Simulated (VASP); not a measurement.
Input of a VASP 6.6.1 run:

The input INCAR:

```
SYSTEM = Al3C
PREC = Accurate ; ENCUT = 600
EDIFF = 1E-7 ; ISMEAR = 0
SIGMA = 0.1 ; LREAL = .False.
LASPH = .True. ; NELM = 120
ALGO = Normal ; ISIF = 3
LWAVE = .False. ; LCHARG = .False.
GGA = PE ; IBRION = 2
NSW = 90 ; EDIFFG = -0.04
GGA_COMPAT = .False. ; NELMIN = 4
```

KPOINTS

```
regular mesh
0
Gamma
  6 6 4
  0 0 0
```

File POSCAR:

```
Al3C
1.0
    4.6052108346      0.0000000000      0.0000000000
   -2.3026054173      3.9882295725      0.0000000000
    0.0000000000      0.0000000000      6.3788541389
Al C
6 2
Direct
    0.0000000000      0.0000000000      0.2500000000
    0.0000000000      0.0000000000      0.7500000000
    0.3333333333      0.6666666667      0.5545673448
    0.6666666667      0.3333333333      0.0545673448
    0.3333333333      0.6666666667      0.9454326552
    0.6666666667      0.3333333333      0.4454326552
    0.3333333333      0.6666666667      0.2500000000
    0.6666666667      0.3333333333      0.7500000000
```

Potentials or basis: VASP PAW PBE potentials, release 64 (Al, C).

Run with:

```console
$ cat potpaw_PBE.64/Al/POTCAR potpaw_PBE.64/C/POTCAR > POTCAR
$ mpirun -np 1 vasp_std > vasp.out
```

Predict the relaxed volume.

14.76 Å³/atom.

Predict the band gap on the k mesh.

zero (bands 13 and 14 overlap by 1.98 eV).

What does it give for the relaxed cell?

a = 4.623 Å, b = 4.623 Å, c = 6.380 Å, α = 90.00°, β = 90.00°, γ = 120.00°.

What does it give for the space group after relaxing (to 0.1 Å)?

P6_3/mmc (No. 194).

Final structure:
```
Al C
1.0
     4.62331    0.00000    0.00000
    -2.31166    4.00391    0.00000
     0.00000    0.00000    6.38026
Al C
6 2
Direct
  0.00000 0.00000 0.25000
  0.00000 0.00000 0.75000
  0.33333 0.66667 0.55371
  0.66667 0.33333 0.05371
  0.33333 0.66667 0.94629
  0.66667 0.33333 0.44629
  0.33333 0.66667 0.25000
  0.66667 0.33333 0.75000
```

Run time: the PBE cell relaxation behind this (8 atoms in its input) took 43 s of wall time on one MPI rank of Intel Xeon 6975P-C (Granite Rapids). The host was shared with other jobs, which can slow a run.
